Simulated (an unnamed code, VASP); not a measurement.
## One calculation of CaO, two programs

```
Ca O
1.0
     0.00000    2.39755    2.39755
     2.39755    0.00000    2.39755
     2.39755    2.39755    0.00000
Ca O
1 1
Direct
  0.00000 0.00000 0.00000
  0.50000 0.50000 0.50000
```

Alike in both runs: task single point; functional r2SCAN; k mesh 10 × 10 × 10; no spin polarisation.

|  | VASP | unnamed code |
| --- | --- | --- |
| version | VASP 6.6.1 | unnamed code |
| potentials or method | VASP PAW PBE potentials, release 64 (Ca_sv, O) | plane waves, PAW |
| plane-wave cutoff (eV) | 520 | 500 |
| occupations | gaussian, width 0.01 eV | fixed |
| valence electrons in the cell | 16 | 16 |

```tsv
	VASP	unnamed code	unnamed code less VASP
gap on the k mesh at the Fermi level (eV)	4.19	4.20	+0.012
pressure (GPa)	1.0	0.0	-1.05
```

VASP's potentials were made for PBE, not for r2SCAN.

Cost of the runs:

|  | VASP | unnamed code |
| --- | --- | --- |
| wall time | not given | 1.7 s |
| run on | 1 core | 1 thread |
| processor | Intel Xeon Platinum 8259CL (Skylake/Cascade Lake) | Intel Xeon 6975P-C (Granite Rapids) |
| launch command | `mpirun -np 1 vasp_std > vasp.out` | `dft run input.yaml --threads 1 --pin off --max-ram 2304MiB --backend cpu --events-out ev --progress --plain --runs-dir out` |

Each run was timed once on a host shared with other jobs, which can slow it. A run may also have computed things that aren't shown. The unnamed code was a development build. These times show the scale of the cost.
